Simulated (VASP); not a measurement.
# NaCl (Fm-3m) in VASP: single point with PBE

Aim: the single point of NaCl with PBE.

Everything below comes from runs of VASP 6.6.1. Logs are shortened: lines on timing, memory, paths and dates and some standing lists are left out, and cuts for length are marked.

### Step 1. The cell of the first run

The structure is cubic, space group Fm-3m (No. 225). The conventional cell has a = 5.696 Å, b = 5.696 Å, c = 5.696 Å, α = 90.00°, β = 90.00°, γ = 90.00°. Within 3.8 Å of Na (site symmetry m-3m) lie 6 Cl at 2.85 Å. Within 3.8 Å of Cl (site symmetry m-3m) lie 6 Na at 2.85 Å.

### Step 2. Single point, PBE

File INCAR:

```
SYSTEM = NaCl
ALGO     = Normal         ! electronic algorithm
EDIFF    = 1E-6           ! SCF threshold, eV
ENCUT    = 500            ! plane-wave cutoff, eV
GGA      = PE             ! functional
GGA_COMPAT= .FALSE.      
ISIF     = 2              ! what is computed and relaxed
ISMEAR   = 0              ! smearing method
LASPH    = .TRUE.         ! aspherical terms in the spheres
LCHARG   = .FALSE.        ! write CHGCAR
LREAL    = .FALSE.        ! projectors in reciprocal space
LWAVE    = .FALSE.        ! write WAVECAR
NBANDS   = 14             ! bands
NELM     = 120            ! most SCF steps
PREC     = Accurate       ! precision mode
SIGMA    = 0.02           ! smearing width, eV
```

File KPOINTS:

```
k-points
0
G
  8 8 8
  0 0 0
```

File POSCAR:

```
NaCl
1.0
    0.0000000000      2.8478823148      2.8478823148
    2.8478823148      0.0000000000      2.8478823148
    2.8478823148      2.8478823148      0.0000000000
Na Cl
1 1
Direct
    0.0000000000      0.0000000000      0.0000000000
    0.5000000000      0.5000000000      0.5000000000
```

Potentials or basis: VASP PAW PBE potentials, release 64 (Na_pv, Cl).

Started as:

```console
> cat potpaw_PBE.64/Na_pv/POTCAR potpaw_PBE.64/Cl/POTCAR > POTCAR
> mpirun -np 1 vasp_std > vasp.out
```

OUTCAR:

```text
SYSTEM = NaCl
   EDIFF = 1E-6
   ENCUT = 500
   GGA = PE
   ISIF = 2
   ISMEAR = 0
   LASPH = .TRUE.
   LREAL = .FALSE.
   NELM = 120
   PREC = Accurate

 ion  position               nearest neighbor table
   1  0.000  0.000  0.000-
   2  0.500  0.500  0.500-

  LATTYP: Found a face centered cubic cell.
 ALAT       =     5.6957646296

  Lattice vectors:

 A1 = (   0.0000000000,   2.8478823148,   2.8478823148)
 A2 = (   2.8478823148,   0.0000000000,   2.8478823148)
 A3 = (   2.8478823148,   2.8478823148,   0.0000000000)

Analysis of symmetry for initial positions (statically):
=====================================================================
 Subroutine PRICEL returns:
 Original cell was already a primitive cell.

 Routine SETGRP: Setting up the symmetry group for a
 face centered cubic supercell.

 Subroutine GETGRP returns: Found 48 space group operations
 (whereof 48 operations were pure point group operations)
 out of a pool of 48 trial point group operations.

The static configuration has the point symmetry O_h .

Analysis of symmetry for dynamics (positions and initial velocities):
=====================================================================
 Subroutine PRICEL returns:
 Original cell was already a primitive cell.

 Routine SETGRP: Setting up the symmetry group for a
 face centered cubic supercell.

 Subroutine GETGRP returns: Found 48 space group operations
 (whereof 48 operations were pure point group operations)
 out of a pool of 48 trial point group operations.

The dynamic configuration has the point symmetry O_h .

 Subroutine INISYM returns: Found 48 space group operations
 (whereof 48 operations are pure point group operations),
 and found     1 'primitive' translations

----------------------------------------------------------------------------------------

                                     Primitive cell

  volume of cell :      46.1951

  direct lattice vectors                    reciprocal lattice vectors
     0.000000000  2.847882315  2.847882315    -0.175569053  0.175569053  0.175569053
     2.847882315  0.000000000  2.847882315     0.175569053 -0.175569053  0.175569053
     2.847882315  2.847882315  0.000000000     0.175569053  0.175569053 -0.175569053

  length of vectors
     4.027513794  4.027513794  4.027513794     0.304094519  0.304094519  0.304094519

[... 80 lines left out ...]
   EDIFF  = 0.1E-05   stopping-criterion for ELM
   LREAL  =      F    real-space projection
[... 7 lines left out ...]
   TEBEG  =    0.0;   TEEND  =   0.0 temperature during run
   PSTRESS=    0.0 pullay stress
   NELECT =      14.0000    total number of electrons
   NUPDOWN=      -1.0000    fix difference up-down
   EMIN   =  10.00;   EMAX   =-10.00  energy-range for DOS
   EFERMI =   0.00;   METHOD = LEGACY
   ISMEAR =     0;   SIGMA  =   0.02  broadening in eV -4-tet -1-fermi 0-gaus
   EFERMI_NEDOS =   21; number of points for ismear=-14 and -15
   IALGO  =     38    algorithm
   IMIX   =      4    mixing-type and parameters
     AMIX     =   0.40;   BMIX     =  1.00
     AMIX_MAG =   1.60;   BMIX_MAG =  1.00
  volume/ion in A,a.u.               =      23.10       155.87
  Fermi-wavevector in a.u.,A,eV,Ry     =   1.099644  2.078026 16.452397  1.209217
  Thomas-Fermi vector in A             =   2.236042
   LORBIT       =      0    0 simple, 1 ext, 2 COOP (PROOUT), +10 PAW based schemes
   GGA     = PE    functional components
   LHFCALC =     F    Hartree Fock is set to
   AEXX    =    0.0000 exact exchange contribution
   IVDW    =     0    specifies the selected vdW correction
   LEPSILON=     F    determine dielectric tensor
   LRPA    =     F    only Hartree local field effects (RPA)
 non-spin polarized calculation
 Gauss-broadening in eV      SIGMA  =   0.02
  energy-cutoff  :      500.00
  volume of cell :       46.20
 maximum number of plane-waves:      1211
 NGX is ok and might be reduce to    30

 number of electron      13.9999992 magnetization

 Free energy of the ion-electron system (eV)
  ---------------------------------------------------
  ext. energy  EPLUGINS =         0.00000000
  ---------------------------------------------------
  free energy    TOTEN  =        -6.77771718 eV

  energy without entropy =       -6.77771718  energy(sigma->0) =       -6.77771718

 E-fermi :  -0.7049     XC(G=0):  -8.0410

 val. band max:       -0.8986024443   @ k =   0.0000   0.0000   0.0000
 cond. band min:       4.0965763100   @ k =   0.0000   0.0000   0.0000
 fundamental gap:      4.9951787542
 Fermi energy:        -0.7049446313

 k-point     1 :       0.0000    0.0000    0.0000
  band No.  band energies     occupation
      1     -21.7761      2.00000
      2     -21.7761      2.00000
      3     -21.7761      2.00000
      4     -13.4930      2.00000
      5      -0.8986      2.00000
      6      -0.8986      2.00000
      7      -0.8986      2.00000
      8       4.0966      0.00000
      9      10.1896      0.00000
     10      10.1896      0.00000
     11      10.1896      0.00000
     12      12.3124      0.00000
     13      12.3124      0.00000
     14      13.8700      0.00000
[... 377 lines left out ...]
      1     -21.7965      2.00000
      2     -21.7832      2.00000
      3     -21.7799      2.00000
      4     -13.1551      2.00000
      5      -2.4719      2.00000
      6      -1.6207      2.00000
      7      -1.2872      2.00000
      8       7.3547      0.00000
      9       8.5084      0.00000
     10       9.2471      0.00000
     11      10.7235      0.00000
     12      13.2982      0.00000
     13      14.5191      0.00000
     14      15.5711      0.00000

 [... further k-points ...]

------------------------ aborting loop because EDIFF is reached ----------------------------------------

  FORCE on cell =-STRESS in cart. coord.  units (eV):
  Direction    XX          YY          ZZ          XY          YZ          ZX
  --------------------------------------------------------------------------------------
  -------------------------------------------------------------------------------------
  Total       -0.0140204     -0.0140204     -0.0140204     -0.0000000     -0.0000000      0.0000000
  in kB       -0.4862672     -0.4862672     -0.4862672     -0.0000000     -0.0000000      0.0000000
  external PRESSURE =      -0.4862672 kB  Pullay stress =       0.0000000 kB

 VOLUME and BASIS-vectors are now :
 -----------------------------------------------------------------------------
  energy-cutoff  :      500.00
  volume of cell :       46.20
      direct lattice vectors                 reciprocal lattice vectors
     0.000000000  2.847882315  2.847882315    -0.175569053  0.175569053  0.175569053
     2.847882315  0.000000000  2.847882315     0.175569053 -0.175569053  0.175569053
     2.847882315  2.847882315  0.000000000     0.175569053  0.175569053 -0.175569053

 POSITION                                       TOTAL-FORCE (eV/Angst)
 -----------------------------------------------------------------------------------
      0.00000      0.00000      0.00000         0.000000      0.000000      0.000000
      2.84788      2.84788      2.84788        -0.000000     -0.000000     -0.000000
 -----------------------------------------------------------------------------------
    total drift:                               -0.000000      0.000000      0.000000

  FREE ENERGIE OF THE ION-ELECTRON SYSTEM (eV)
  ---------------------------------------------------
  free  energy   TOTEN  =        -6.7777171779 eV

  energy  without entropy=       -6.7777171779  energy(sigma->0) =       -6.77771718
```

OSZICAR:

```text
N       E                     dE             d eps       ncg     rms          rms(c)
DAV:   1     0.954236963596E+02    0.95424E+02   -0.69614E+03   826   0.951E+02
DAV:   2     0.791869630840E+00   -0.94632E+02   -0.87072E+02   890   0.253E+02
DAV:   3    -0.685790200516E+01   -0.76498E+01   -0.76064E+01  1028   0.693E+01
DAV:   4    -0.697912981142E+01   -0.12123E+00   -0.12117E+00   998   0.945E+00
DAV:   5    -0.698191889871E+01   -0.27891E-02   -0.27890E-02  1006   0.145E+00    0.214E+00
DAV:   6    -0.678351719035E+01    0.19840E+00   -0.33477E-01  1004   0.328E+00    0.159E+00
DAV:   7    -0.677177569292E+01    0.11741E-01   -0.81944E-02  1084   0.161E+00    0.109E+00
DAV:   8    -0.677770522185E+01   -0.59295E-02   -0.10380E-02   890   0.857E-01    0.295E-01
DAV:   9    -0.677759588687E+01    0.10933E-03   -0.21451E-04  1034   0.111E-01    0.170E-01
DAV:  10    -0.677772985395E+01   -0.13397E-03   -0.37053E-04   908   0.141E-01    0.736E-02
DAV:  11    -0.677771741933E+01    0.12435E-04   -0.20741E-05  1058   0.397E-02    0.192E-02
DAV:  12    -0.677771717791E+01    0.24142E-06   -0.30123E-06   962   0.148E-02
   1 F= -.67777172E+01 E0= -.67777172E+01  d E =-.126303E-44
```

Run time: 13 s. Hardware: 1 thread of Intel Xeon 8481C, shared host; peak memory 0.16 GiB.

What came out:

```yaml
Free_energy: -6.7777 eV
Pressure: 0.0 GPa
Band_gap_on_the_k_mesh: 5.00 eV
```
